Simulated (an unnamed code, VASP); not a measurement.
## Two plane-wave programs on CuO

Contents of INCAR:

```
PREC = Accurate
ENCUT = 520
EDIFF = 1E-7
ISMEAR = -1
SIGMA = 0.05
LREAL = False
LASPH = True
NELM = 150
ALGO = Normal
ISIF = 2
LWAVE = False
LCHARG = False
LMAXMIX = 4
LDAU = True
LDAUTYPE = 2
LDAUL = 2 -1
LDAUU = 5.3 0
LDAUJ = 0 0
LDAUPRINT = 1
GGA = PS
NBANDS = 25
```

File KPOINTS:

```
Automatic mesh
0
Gamma
  9 9 5
```

Contents of POSCAR:

```
CuO
1.0
    1.9909680000     -2.1535500000      0.0000000000
    1.9909680000      2.1535500000      0.0000000000
    0.0000000000      0.0000000000      5.1559280000
Cu O
2 2
Direct
    0.5000000000      0.0000000000      0.0000000000
    0.0000000000      0.5000000000      0.5000000000
    0.5000000000      0.5000000000      0.2500000000
    0.5000000000      0.5000000000      0.7500000000
```

Contents of input.yaml:

```yaml
crystal:
  lattice:
    - [1.990968, -2.15355, 0.0]
    - [1.990968, 2.15355, 0.0]
    - [0.0, 0.0, 5.155928]
  atoms:
    - { symbol: Cu, position: [0.5, 0.0, 0.0] }
    - { symbol: Cu, position: [0.0, 0.5, 0.5] }
    - { symbol: O, position: [0.5, 0.5, 0.25] }
    - { symbol: O, position: [0.5, 0.5, 0.75] }
hamiltonian:
  xc: pbesol
  pseudopotentials: { kind: paw }
  hubbard: { sites: [{ species: Cu, l: d, u_eff: 5.3 }] }
kpoints:
  mp_grid: { grid: [9, 9, 5] }
  band_path:
    path:
      - [[0.0, 0.0, 0.0], [0.463677429, 0.463677429, 0.0], [0.0, 0.5, 0.0], [0.0, 0.5, 0.5], [0.463677429, 0.463677429, 0.5], [0.0, 0.0, 0.5], [0.0, 0.0, 0.0], [-0.5, 0.5, 0.0], [-0.463677429, 0.536322571, 0.0], [-0.463677429, 0.536322571, 0.5], [-0.5, 0.5, 0.5], [-0.5, 0.5, 0.0]]
      - [[0.0, 0.0, 0.5], [-0.5, 0.5, 0.5]]
    npoints: 14
scf:
  occupations: { method: fermi_dirac, width: 0.05 }
  n_extra_bands: 10
output:
  forces: true
  stress: true
  eigenvalues: true
  fatbands: false
```

Alike in both runs: functional PBEsol; k mesh 9 × 9 × 5; occupations fermi-dirac, width 0.05 eV; no spin polarisation; Hubbard terms Cu d U = 5.3 eV.

|  | VASP | unnamed code |
| --- | --- | --- |
| version | VASP 6.6.1 | unnamed code |
| potentials or method | VASP PAW PBE potentials, release 64 (Cu, O) | unnamed-code PAW |
| plane-wave cutoff (eV) | 520 | 420 |
| valence electrons in the cell | 34 | 50 |
| task | single point | band structure |

VASP gave:

- gap on the k mesh at the Fermi level (eV): none
- pressure (GPa): -8.4
- traceless stress, the component that is largest in VASP (GPa): -1.78

Question: Estimate the unnamed code's values.

Answer: gap on the k mesh at the Fermi level (eV): none; pressure (GPa): -3.2; traceless stress, the component that is largest in VASP (GPa): -0.86.

VASP's potentials were made for PBE, not for PBEsol. The programs project onto different local orbitals, so the same U acts differently, and such runs can settle in different states. A gap of «none» marks a metal or a gap that the smearing closes. VASP's potentials hold 34 valence electrons a cell and the unnamed code's 50, so a difference there can come from the potentials and not from the codes.

How long it took:

|  | VASP | unnamed code |
| --- | --- | --- |
| wall time | not given | 7.3 s |
| run on | 1 core | 2 threads |
| processor | Intel Xeon Platinum 8488C (Sapphire Rapids) | Arm Neoverse V2 |
| launch command | `mpirun -np 1 vasp_std > vasp.out` | `dft run input.yaml --threads 2 --pin off --max-ram 5632MiB --backend cpu --events-out ev --progress --plain --runs-dir out` |

Each time is that of a single run on a shared host, so it is rough. A run may also have computed things that aren't shown. The unnamed code was a development build.
